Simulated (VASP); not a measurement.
Write the native input for VASP 6.6.1 that does the following.

```
Task                   : single point
Functional             : PBE
Dispersion             : D3(BJ)
Potentials or basis    : VASP PAW PBE potentials, release 64 (Sn_d, O)
Cutoff                 : 520 eV
k mesh                 : 9 × 9 × 1
Occupations            : gaussian, width 0.05 eV
Spin                   : no spin polarisation
Dipole correction      : yes
Further INCAR settings : ALGO = Normal; EDIFF = 1e-06; NBANDS = 35; NELMDL = -8
```

The structure of SnO2 lies in POSCAR:

```
SnO2
1.0
    3.0899080686      0.0000000000      0.0000000000
   -1.5449540343      2.6759388827      0.0000000000
    0.0000000000      0.0000000000     22.4214607360
Sn O
2 4
Direct
    0.0000000000      0.0000000000      0.2555750159
    1.1666666667      1.6666666667      0.4857442466
    0.3333333333      0.6666666667      0.3104494596
    0.3333333333      0.6666666667      0.2007005722
    0.8333333333      1.0000000000      0.5406186902
    0.8333333333      1.0000000000      0.4308698029
```

This cell differs from its parent crystal: layers slid over each other.

These files were run (other wordings do the same):

INCAR

```
  PREC = Accurate
  ENCUT = 520
  EDIFF = 1E-6
  ISMEAR = 0
  SIGMA = 0.05
  LREAL = F
  LASPH = T
  NELM = 120
  ALGO = Normal
  ISIF = 2
  LWAVE = F
  LCHARG = T
  LDIPOL = T
  IDIPOL = 3
  DIPOL = 0.5 0.5 0.371
  GGA = PE
  IVDW = 12
  LELF = T
  LVHAR = T
  LVACPOTAV = T
  NBANDS = 35
  GGA_COMPAT = F
  NELMDL = -8
```

KPOINTS

```
regular mesh
0
Gamma
  9 9 1
```

Potentials or basis: VASP PAW PBE potentials, release 64 (Sn_d, O).

Command:

```sh
$ cat potpaw_PBE.64/Sn_d/POTCAR potpaw_PBE.64/O/POTCAR > POTCAR
$ mpirun -np 1 vasp_std > vasp.out
```

It gave:

- Largest force: 0.058 eV/Å
- Band gap on the k mesh: 0.39 eV (least direct gap 0.94 eV)
- Dispersion energy per atom: -0.150 eV

Caveat: the cell differs from its parent crystal (layers slid over each other); semilocal functionals underestimate gaps, and a narrow one can read as zero; spin-orbit coupling is left out, which moves the levels of the heavy elements.

Run time: 13 min on 1 thread of Oxide Virtual Turin-like Processor, with other jobs on the host, peak memory 0.39 GiB.
